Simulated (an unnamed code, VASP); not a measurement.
Y2Be2N in VASP and in the unnamed code

```
Y Be N
1.0
     4.06032    0.00000    0.00000
     0.00000    4.06032    0.00000
     0.00000    0.00000    7.45248
Y Be N
2 2 1
Direct
  0.00000 0.00000 0.23404
  0.00000 0.00000 0.76596
  0.50000 0.50000 0.13370
  0.50000 0.50000 0.86630
  0.00000 0.00000 0.50000
```

Alike in both runs: functional PBE; k mesh 10 × 10 × 6; occupations gaussian, width 0.1 eV; no spin polarisation.

The unnamed code relaxed the structure, and its values are those at the end. VASP's run is a single point on that final structure, the one shown.

|  | VASP | unnamed code |
| --- | --- | --- |
| version | VASP 6.6.1 | unnamed code |
| potentials or method | VASP PAW PBE potentials, release 64 (Y_sv, Be, N) | scalar-relativistic, plane waves, PAW |
| plane-wave cutoff (eV) | 520 | 420 |
| valence electrons in the cell | 31 | 31 |

The unnamed code gave:

| Property | Result |
| --- | --- |
| gap on the k mesh at the Fermi level (eV) | none |
| pressure (GPa) | 0.0 |
| rms of the force components (eV/Å) | 0.000 |

Task: What did VASP give for the same quantities?

Result: gap on the k mesh at the Fermi level (eV): none; pressure (GPa): 0.0; rms of the force components (eV/Å): 0.016.

A gap of «none» marks a metal or a gap that the smearing closes. The functional is the same, so the differences come from potentials, cutoffs and numerics.

Run times:

- unnamed code: 57 s of wall time on 1 thread of an Intel Xeon 6975P-C (Granite Rapids), started by `dft run input.yaml --threads 1 --pin off --max-ram 2560MiB --backend cpu --events-out ev --progress --plain --runs-dir out`.

Each run was timed once on a host shared with other jobs, which can slow it. The unnamed code's time covers its whole relaxation, of 8 steps. The unnamed code was a development build.
